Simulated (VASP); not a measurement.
A run of VASP 6.6.1 is set up as follows.

Contents of INCAR:

```
SYSTEM = ScAl2
ALGO = Fast
EDIFF = 1E-6
ENCUT = 520
GGA = PS
ISIF = 2
ISMEAR = 0
ISYM = 0
LASPH = .TRUE.
LCHARG = .FALSE.
LREAL = .FALSE.
LWAVE = .FALSE.
NBANDS = 26
NELM = 60
PREC = Accurate
SIGMA = 0.1
```

Contents of KPOINTS:

```
Automatic mesh
0
Gamma
  4 4 4
  0.5 0.5 0.5
```

File POSCAR:

```
ScAl2
1.0
    0.0000000000      3.7776526849      3.7776526849
    3.7776526849      0.0000000000      3.7776526849
    3.7776526849      3.7776526849      0.0000000000
Sc Al
2 4
Direct
    0.5000000000      0.5000000000      0.5000000000
    0.7500000000      0.7500000000      0.7500000000
    0.1250000000      0.1250000000      0.1250000000
    0.6250000000      0.1250000000      0.1250000000
    0.1250000000      0.6250000000      0.1250000000
    0.1250000000      0.1250000000      0.6250000000
```

Potentials or basis: VASP PAW PBE potentials, release 64 (Sc_sv, Al).

Command:

```sh
$ cat potpaw_PBE.64/Sc_sv/POTCAR potpaw_PBE.64/Al/POTCAR > POTCAR
$ mpirun -np 1 vasp_std > vasp.out
```

(1) What does it give for the band gap on the k mesh?

(2) Estimate the pressure.

## Answers

(1) zero (bands 17 and 18 overlap by 1.65 eV).

(2) -0.9 GPa.

Caveat: the k points lie up to 0.36 Å⁻¹ apart, too coarse for converged energies and pressures of a metal; the PAW data sets were made with another functional, which shifts forces and pressure a little.

Time and hardware: the PBEsol single point behind this (6 atoms in its input) took 5 min of wall time on one MPI rank of Intel Xeon 6975P-C (Granite Rapids). The host was shared with other jobs.
